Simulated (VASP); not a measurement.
## WSeS: single point with PBEsol

The system is WSeS, a slab with vacuum.

```
S W Se
1.0
     3.19471    0.00000    0.00000
    -1.59735    2.76670    0.00000
     0.00000    0.00000   21.80000
S W Se
1 1 1
Direct
  0.66667 0.33333 0.34709
  0.33333 0.66667 0.41766
  0.66667 0.33333 0.49619
```

* Program: VASP 6.6.1
* Task: single point
* Functional: PBEsol
* Potentials or basis: VASP PAW PBE potentials, release 64 (S, W_sv, Se)
* Cutoff: 400 eV
* k mesh: 12 × 12 × 1
* Occupations: gaussian, width 0.04 eV
* Spin: no spin polarisation
* Dipole correction: yes
* Further INCAR settings: ALGO = Normal; EDIFF = 1e-06; NBANDS = 20; NELMDL = -8

```
Largest force          : 0.046 eV/Å
Band gap on the k mesh : 1.80 eV (least direct gap 1.89 eV)
```

Forces in eV/Å, atoms in the order of the input:
```
S    0.000  0.000 -0.014
W    0.000  0.000 -0.032
Se   0.000  0.000  0.046
```

Levels at points of the mesh, in eV from the valence-band top:
```tsv
k point	band 9	band 10	band 11	band 12	band 13	band 14	band 15	band 16	band 17	band 18
(0.00, 0.00, 0.00)	-2.66	-2.35	-1.19	-1.19	-0.20	3.06	3.06	3.35	3.35	4.56
(0.50, 0.00, 0.00)	-4.35	-3.22	-2.21	-0.95	-0.89	2.85	3.10	3.94	4.74	4.95
```

It took 79 s on 1 thread of Intel Xeon 8481C, with other jobs on the host, peak memory 0.29 GiB.

Caveat: the PAW data sets were made with another functional, which shifts forces and pressure a little; spin-orbit coupling is left out, which moves the levels of the heavy elements.
